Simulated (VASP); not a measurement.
# SiC (F-43m) in VASP: single point with PBEsol

Aim: the single point of SiC with PBEsol.

Everything below comes from runs of VASP 6.6.1. Logs are shortened: lines on timing, memory, paths and dates and some standing lists are left out, and cuts for length are marked.

## 1. The cell of the first run

The structure is cubic, space group F-43m (No. 216). Conventional cell: a = 4.357 Å, b = 4.357 Å, c = 4.357 Å, α = 90.00°, β = 90.00°, γ = 90.00°. Si (site symmetry -43m) has 4 C at 1.89 Å within 2.5 Å. Within 2.5 Å of C (site symmetry -43m) lie 4 Si at 1.89 Å.

## 2. Single point, PBEsol

Contents of INCAR:

```
  ALGO = Normal
  EDIFF = 1E-6
  ENCUT = 520
  GGA = PS
  GGA_COMPAT = False
  ISIF = 2
  ISMEAR = -1
  LASPH = True
  LCHARG = False
  LREAL = False
  LWAVE = False
  NBANDS = 16
  NELM = 120
  PREC = Accurate
  SIGMA = 0.05
```

Contents of KPOINTS:

```
k-points
0
Gamma
  6 4 6
```

Contents of POSCAR:

```
SiC
1.0
    2.1784270000     -2.1784270000      0.0000000000
    0.0000000000      0.0000000000      4.3568530000
   -2.1784270000     -2.1784270000      0.0000000000
Si C
2 2
Direct
    0.0000000000      0.0000000000      0.0000000000
    0.5000000000      0.5000000000      0.5000000000
    0.0000000000      0.2500000000      0.5000000000
    0.5000000000      0.7500000000      0.0000000000
```

Potentials or basis: VASP PAW PBE potentials, release 64 (Si, C).

Run with:

```sh
$ cat potpaw_PBE.64/Si/POTCAR potpaw_PBE.64/C/POTCAR > POTCAR
$ mpirun -np 1 vasp_std > vasp.out
```

OUTCAR:

```text
EDIFF = 1E-6
   ENCUT = 520
   GGA = PS
   ISIF = 2
   ISMEAR = -1
   LASPH = True
   LREAL = False
   NELM = 120
   PREC = Accurate

 ion  position               nearest neighbor table
   1  0.000  0.000  0.000-   3 1.89   4 1.89   3 1.89   4 1.89   2 3.08   2 3.08   2 3.08   2 3.08
                             2 3.08   2 3.08   2 3.08   2 3.08
   2  0.500  0.500  0.500-   3 1.89   4 1.89   4 1.89   3 1.89   1 3.08   1 3.08   1 3.08   1 3.08
                             1 3.08   1 3.08   1 3.08   1 3.08
   3  0.000  0.250  0.500-   1 1.89   2 1.89   1 1.89   2 1.89
   4  0.500  0.750  0.000-   1 1.89   2 1.89   2 1.89   1 1.89

  LATTYP: Found a simple tetragonal cell.
 ALAT       =     3.0807610080
 C/A-ratio  =     1.4142132378

  Lattice vectors:

 A1 = (  -2.1784270000,   2.1784270000,   0.0000000000)
 A2 = (  -2.1784270000,  -2.1784270000,   0.0000000000)
 A3 = (   0.0000000000,   0.0000000000,   4.3568530000)

Analysis of symmetry for initial positions (statically):
=====================================================================
 Subroutine PRICEL returns following result:

  LATTYP: Found a face centered cubic cell.
 ALAT       =     4.3568535000

  Lattice vectors:

 A1 = (  -2.1784270000,   0.0000000000,   2.1784265000)
 A2 = (  -2.1784270000,  -2.1784270000,   0.0000000000)
 A3 = (   0.0000000000,  -2.1784270000,   2.1784265000)

   2 primitive cells build up your supercell.

 Routine SETGRP: Setting up the symmetry group for a
 simple tetragonal supercell.

 Subroutine GETGRP returns: Found  8 space group operations
 (whereof  8 operations were pure point group operations)
 out of a pool of 16 trial point group operations.

The static configuration has the point symmetry D_2d.

Analysis of symmetry for dynamics (positions and initial velocities):
=====================================================================
 Subroutine PRICEL returns following result:

  LATTYP: Found a face centered cubic cell.
 ALAT       =     4.3568535000

  Lattice vectors:

 A1 = (  -2.1784270000,   0.0000000000,   2.1784265000)
 A2 = (  -2.1784270000,  -2.1784270000,   0.0000000000)
 A3 = (   0.0000000000,  -2.1784270000,   2.1784265000)

   2 primitive cells build up your supercell.

 Routine SETGRP: Setting up the symmetry group for a
 simple tetragonal supercell.

 Subroutine GETGRP returns: Found  8 space group operations
 (whereof  8 operations were pure point group operations)
 out of a pool of 16 trial point group operations.
[... 101 lines left out ...]
   EDIFF  = 0.1E-05   stopping-criterion for ELM
   LREAL  =      F    real-space projection
   EDIFFG = 0.1E-04   stopping-criterion for IOM
   NSW    =      0    number of steps for IOM
   IBRION =     -1    ionic relax: 0-MD 1-quasi-New 2-CG
   NFREE  =      0    steps in history (QN), initial steepest desc. (CG)
   ISIF   =      2    stress and relaxation
   ISYM   =      2    0-nonsym 1-usesym 2-fastsym
   POTIM  = 0.5000    time-step for ionic-motion
   TEBEG  =    0.0;   TEEND  =   0.0 temperature during run
   PSTRESS=    0.0 pullay stress
   NELECT =      16.0000    total number of electrons
   NUPDOWN=      -1.0000    fix difference up-down
   EMIN   =  10.00;   EMAX   =-10.00  energy-range for DOS
   EFERMI =   0.00;   METHOD = LEGACY
   ISMEAR =    -1;   SIGMA  =   0.05  broadening in eV -4-tet -1-fermi 0-gaus
   EFERMI_NEDOS =   21; number of points for ismear=-14 and -15
   IALGO  =     38    algorithm
   IMIX   =      4    mixing-type and parameters
     AMIX     =   0.40;   BMIX     =  1.00
     AMIX_MAG =   1.60;   BMIX_MAG =  1.00
  volume/ion in A,a.u.               =      10.34        69.76
  Fermi-wavevector in a.u.,A,eV,Ry     =   1.192940  2.254329 19.362523  1.423105
  Thomas-Fermi vector in A             =   2.328966
   LORBIT       =      0    0 simple, 1 ext, 2 COOP (PROOUT), +10 PAW based schemes
   GGA     = PS    functional components
   LHFCALC =     F    Hartree Fock is set to
   AEXX    =    0.0000 exact exchange contribution
   IVDW    =     0    specifies the selected vdW correction
   LEPSILON=     F    determine dielectric tensor
   LRPA    =     F    only Hartree local field effects (RPA)
 non-spin polarized calculation
  energy-cutoff  :      520.00
  volume of cell :       41.35
 maximum number of plane-waves:      1136
 NGX is ok and might be reduce to    24

 number of electron      16.0000000 magnetization

 Free energy of the ion-electron system (eV)
  ---------------------------------------------------
  ext. energy  EPLUGINS =         0.00000000
  ---------------------------------------------------
  free energy    TOTEN  =       -31.82250030 eV

  energy without entropy =      -31.82249999  energy(sigma->0) =      -31.82250014

 E-fermi :   8.6941     XC(G=0): -11.5078

 val. band max:        8.0684964559   @ k =   0.0000   0.0000   0.0000
 cond. band min:       9.2986477511   @ k =   0.0000   0.0000   0.0000
 fundamental gap:      1.2301512952
 Fermi energy:         8.6940698057

 k-point     1 :       0.0000    0.0000    0.0000
  band No.  band energies     occupation
      1      -7.3635      2.00000
      2      -2.2908      2.00000
      3       0.2309      2.00000
      4       4.8562      2.00000
      5       4.8562      2.00000
      6       8.0681      1.99999
[... 433 lines left out ...]
      3       0.8931      2.00000
      4       2.3284      2.00000
      5       2.4509      2.00000
      6       4.4503      2.00000
[... 8 lines left out ...]
     15      19.9157      0.00000
     16      20.0641      0.00000

 [... further k-points ...]

------------------------ aborting loop because EDIFF is reached ----------------------------------------

  FORCE on cell =-STRESS in cart. coord.  units (eV):
  Direction    XX          YY          ZZ          XY          YZ          ZX
  --------------------------------------------------------------------------------------
  -------------------------------------------------------------------------------------
  Total        0.1085465      0.1085465      0.0561272      0.0000000      0.0000000      0.0000000
  in kB        4.2056928      4.2056928      2.1746773      0.0000000      0.0000000      0.0000000
  external PRESSURE =       3.5286876 kB  Pullay stress =       0.0000000 kB

 VOLUME and BASIS-vectors are now :
 -----------------------------------------------------------------------------
  energy-cutoff  :      520.00
  volume of cell :       41.35
      direct lattice vectors                 reciprocal lattice vectors
     2.178427000 -2.178427000  0.000000000     0.229523413 -0.229523413  0.000000000
     0.000000000  0.000000000  4.356853000     0.000000000  0.000000000  0.229523466
    -2.178427000 -2.178427000  0.000000000    -0.229523413 -0.229523413  0.000000000

 POSITION                                       TOTAL-FORCE (eV/Angst)
 -----------------------------------------------------------------------------------
      0.00000      0.00000      0.00000         0.000000     -0.000000      0.000000
      0.00000     -2.17843      2.17843        -0.000000      0.000000      0.000000
     -1.08921     -1.08921      1.08921        -0.000000      0.000000      0.000000
      1.08921     -1.08921      3.26764         0.000000     -0.000000      0.000000
 -----------------------------------------------------------------------------------
    total drift:                                0.000000      0.000000      0.000000

  FREE ENERGIE OF THE ION-ELECTRON SYSTEM (eV)
  ---------------------------------------------------
  free  energy   TOTEN  =       -31.8225003002 eV

  energy  without entropy=      -31.8224999858  energy(sigma->0) =      -31.82250014
```

OSZICAR:

```text
N       E                     dE             d eps       ncg     rms          rms(c)
DAV:   1     0.224593265757E+02    0.22459E+02   -0.70628E+03   960   0.873E+02
DAV:   2    -0.329150858895E+02   -0.55374E+02   -0.50487E+02  1360   0.157E+02
DAV:   3    -0.354091112674E+02   -0.24940E+01   -0.24828E+01  1216   0.299E+01
DAV:   4    -0.354269843211E+02   -0.17873E-01   -0.17868E-01  1152   0.311E+00
DAV:   5    -0.354271479885E+02   -0.16367E-03   -0.16366E-03  1216   0.284E-01    0.124E+01
DAV:   6    -0.319497781889E+02    0.34774E+01   -0.58746E+00  1176   0.150E+01    0.570E+00
DAV:   7    -0.318547126108E+02    0.95066E-01   -0.10833E+00  1280   0.602E+00    0.243E+00
DAV:   8    -0.318259508927E+02    0.28762E-01   -0.58911E-02  1112   0.147E+00    0.558E-01
DAV:   9    -0.318223509129E+02    0.36000E-02   -0.73438E-03  1216   0.573E-01    0.118E-01
DAV:  10    -0.318224998344E+02   -0.14892E-03   -0.85142E-04  1136   0.168E-01    0.589E-02
DAV:  11    -0.318224997154E+02    0.11900E-06   -0.48154E-05  1256   0.492E-02    0.133E-02
DAV:  12    -0.318225003002E+02   -0.58477E-06   -0.44157E-06  1104   0.132E-02
   1 F= -.31822500E+02 E0= -.31822500E+02  d E =-.314364E-06
```

Run time: 11 s. Hardware: 1 thread of Intel Xeon (Emerald Rapids), shared host; peak memory 0.15 GiB.

Results:

- Free energy: -31.8225 eV
- Pressure: 0.4 GPa
- Band gap on the k mesh: 1.23 eV

Caveat: the PAW data sets were made with another functional, which shifts forces and pressure a little.
